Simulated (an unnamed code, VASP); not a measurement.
# One calculation of Bi2Te2O, two programs

INCAR

```
PREC = Accurate
ENCUT = 520
EDIFF = 1E-6
ISMEAR = 0
SIGMA = 0.1
LREAL = F
LASPH = T
NELM = 100
ALGO = Normal
ISIF = 2
LWAVE = F
LCHARG = F
GGA = PE
NBANDS = 59
```

KPOINTS

```
regular mesh
0
Gamma
  4 4 1
```

POSCAR

```
Bi2Te2O
1.0
    4.2707830088      0.0000000000     -0.0047085687
    0.0000000000      4.2786425898      0.0000000000
   -0.3109754384      0.0000000000     16.2013203526
Bi Te O
4 4 2
Direct
    0.7674589825      0.5444664204      0.6431200657
    0.2132682522      0.9345120728      0.9264373450
    0.7867317478      0.4345120728      0.0735626550
    0.2325410175      0.0444664204      0.3568799343
    0.7549303021      0.4930621646      0.8211062176
    0.2606433727      0.0413864026      0.5939491980
    0.2450696979      0.9930621646      0.1788937824
    0.7393566273      0.5413864026      0.4060508020
    0.7636669524      0.9864325036      0.9995559613
    0.2363330476      0.4864325036      0.0004440387
```

Input for the unnamed code:

```yaml
crystal:
  lattice:
    - [4.2707830088, 0.0, -0.0047085687]
    - [0.0, 4.2786425898, 0.0]
    - [-0.3109754384, 0.0, 16.2013203526]
  atoms:
    - { symbol: Bi, position: [0.7674589825, 0.5444664204, 0.6431200657] }
    - { symbol: Bi, position: [0.2132682522, 0.9345120728, 0.926437345] }
    - { symbol: Bi, position: [0.7867317478, 0.4345120728, 0.073562655] }
    - { symbol: Bi, position: [0.2325410175, 0.0444664204, 0.3568799343] }
    - { symbol: Te, position: [0.7549303021, 0.4930621646, 0.8211062176] }
    - { symbol: Te, position: [0.2606433727, 0.0413864026, 0.593949198] }
    - { symbol: Te, position: [0.2450696979, 0.9930621646, 0.1788937824] }
    - { symbol: Te, position: [0.7393566273, 0.5413864026, 0.406050802] }
    - { symbol: O, position: [0.7636669524, 0.9864325036, 0.9995559613] }
    - { symbol: O, position: [0.2363330476, 0.4864325036, 0.0004440387] }
basis:
  ecutwfc: 420
kpoints:
  mp_grid: { grid: [4, 4, 1] }
hamiltonian:
  xc: pbe
scf:
  occupations: { method: gaussian, width: 0.1 }
  lower_state_search: "off"
output:
  forces: true
  stress: true
  eigenvalues: true
```

Alike in both runs: task single point; functional PBE; k mesh 4 × 4 × 1; occupations gaussian, width 0.1 eV; no spin polarisation.

|  | VASP | unnamed code |
| --- | --- | --- |
| version | VASP 6.6.1 | unnamed code |
| potentials or method | VASP PAW PBE potentials, release 64 (Bi_d, Te, O) | scalar-relativistic, plane waves, PAW |
| plane-wave cutoff (eV) | 520 | 420 |
| valence electrons in the cell | 96 | 136 |

```csv
,VASP,unnamed code,unnamed code less VASP
gap on the k mesh at the Fermi level (eV),0.89,0.89,+0.001
least direct gap on the mesh (eV),0.92,0.92,-0.001
pressure (GPa),0.0,0.0,+0.01
"traceless stress, the component that is largest in VASP (GPa)",0.05,0.05,-0.004
rms of the force components (eV/Å),0.015,0.015,-0.0002
```

Atom by atom the forces differ by 0.015 eV/Å (rms over components). VASP's potentials hold 96 valence electrons a cell and the unnamed code's 136, so a difference there can come from the potentials and not from the codes.

Neither program's run includes spin-orbit coupling.

How long it took:

|  | unnamed code | VASP |
| --- | --- | --- |
| wall time | 9.7 s | not given |
| run on | 1 thread | 1 core |
| processor | Intel Xeon 6975P-C (Granite Rapids) | Intel Xeon Platinum 8488C (Sapphire Rapids) |
| launch command | `dft run input.yaml --threads 1 --pin off --max-ram 2560MiB --backend cpu --events-out ev --progress --plain --runs-dir out` | `mpirun -np 1 vasp_std > vasp.out` |

Each run was timed once on a shared host, so it is rough. A time includes anything else that the run computed. The unnamed code was a development build.
